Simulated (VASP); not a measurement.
ZnSe, 2 atoms in the cell. Symmetry: F-43m, No. 216, cubic system. The conventional cell has a = 5.567 Å, b = 5.567 Å, c = 5.567 Å, α = 90.00°, β = 90.00°, γ = 90.00°. Zn (site symmetry -43m) has 4 Se at 2.41 Å within 3.2 Å. Se (site symmetry -43m) has 4 Zn at 2.41 Å within 3.2 Å. 

| Quantity | Value |
| --- | --- |
| Program | VASP 6.6.1 |
| Task | single point |
| Functional | LDA |
| Potentials or basis | VASP PAW LDA potentials, release 64 (Zn, Se) |
| Cutoff | 500 eV |
| k mesh | 8 × 8 × 8 |
| Occupations | gaussian, width 0.02 eV |
| Spin | no spin polarisation |
| Dipole correction | no |
| Further INCAR settings | ALGO = Normal; EDIFF = 1e-06; NBANDS = 16 |

Potentials or basis: VASP PAW LDA potentials, release 64 (Zn, Se).

The run is started by

```bash
$ cat potpaw_LDA.64/Zn/POTCAR potpaw_LDA.64/Se/POTCAR > POTCAR
$ mpirun -np 1 vasp_std > vasp.out
```

Hardware: 1 thread of Intel Xeon 8481C, on a shared host.

Question: How long does it take, and how much memory?

Answer: It took 12 s on 1 thread of Intel Xeon 8481C, on a shared host, peak memory 0.16 GiB. Counts: scf iterations 12, k points 29.
